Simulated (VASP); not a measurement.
A run of VASP 6.6.1 is set up as follows.

INCAR

```
ALGO = Normal
EDIFF = 1E-6
ENCUT = 500
GGA = PE
GGA_COMPAT = F
ISIF = 2
ISMEAR = 0
LASPH = T
LCHARG = F
LMAXMIX = 6
LREAL = F
LWAVE = F
NBANDS = 19
NELM = 200
PREC = Accurate
SIGMA = 0.05
```

File KPOINTS:

```
k-points
0
Gamma
  4 4 4
```

Contents of POSCAR:

```
ThTe2
1.0
    0.0000000000      3.7783935742      3.7783935742
    3.7783935742      0.0000000000      3.7783935742
    3.7783935742      3.7783935742      0.0000000000
Th Te
1 2
Direct
    0.0000000000      0.0000000000      0.0000000000
    0.2500000000      0.2500000000      0.2500000000
    0.7500000000      0.7500000000      0.7500000000
```

Potentials or basis: VASP PAW PBE potentials, release 64 (Th, Te).

The run is started by

```bash
$ cat potpaw_PBE.64/Th/POTCAR potpaw_PBE.64/Te/POTCAR > POTCAR
$ mpirun -np 1 vasp_std > vasp.out
```

Problem. Estimate the band gap on the k mesh.

Solution. 0.83 eV.

Problem. Predict the pressure.

Solution. -0.3 GPa.

Caveat: spin-orbit coupling is left out, which moves the levels of the heavy elements. A k mesh can miss the band edges.

The PBE single point behind this (3 atoms in its input) needed 15 s (wall time) on one MPI rank of Intel Xeon 6975P-C (Granite Rapids). The host was shared with other jobs, which can slow a run.
